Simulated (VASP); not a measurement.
A run of VASP 6.6.1 is set up as follows.

INCAR

```
PREC = Accurate
ENCUT = 520
EDIFF = 1E-8
ISMEAR = -1
SIGMA = 0.01
LREAL = F
LASPH = T
NELM = 60
ALGO = Normal
ISIF = 2
LWAVE = F
LCHARG = F
GGA = PS
LEFG = T
NBANDS = 33
```

KPOINTS

```
regular mesh
0
Gamma
  6 6 9
```

POSCAR

```
TaN
1.0
    5.1960008669      0.0259800043      0.0259800043
   -2.5755010897      4.4868787466      0.0095093416
    0.0145550000      0.0145550000      2.9110000000
Ta N
3 3
Direct
    0.3333333333      0.6666666667      0.5000000000
    0.6666666667      0.3333333333      0.5000000000
    0.0000000000      0.0000000000      0.0000000000
    0.3928500000      0.0000000000      0.0000000000
    0.6071500000      0.6071500000      0.0000000000
    0.0000000000      0.3928500000      0.0000000000
```

Potentials or basis: VASP PAW PBE potentials, release 64 (Ta_pv, N).

Run with:

```bash
$ cat potpaw_PBE.64/Ta_pv/POTCAR potpaw_PBE.64/N/POTCAR > POTCAR
$ mpirun -np 1 vasp_std > vasp.out
```

Problem. Predict the pressure.

Solution. -2.9 GPa.

Problem. Predict the largest force.

Solution. 0.134 eV/Å.

Problem. What does it give for the band gap on the k mesh?

Solution. Zero (bands 24 and 25 overlap by 3.08 eV).

Stress tensor (GPa, compression positive):
```
-2.27 -1.91 -1.87
-1.91 -2.27 -1.88
-1.87 -1.88 -4.04
```

Caveat: the cell differs from its parent crystal (equal xy, yz and zx shear strains of +1 %); without QUAD_EFG the Cq values of the log hold for a quadrupole moment of 1 mb, not for the nuclei; the PAW data sets were made with another functional, which shifts forces and pressure a little; spin-orbit coupling is left out, which moves the levels of the heavy elements.

Cost: the VASP run behind this (6 atoms in its input) took 7.3 min of wall time on one MPI rank of Intel Xeon (Emerald Rapids). The host was shared, so the time is rough.
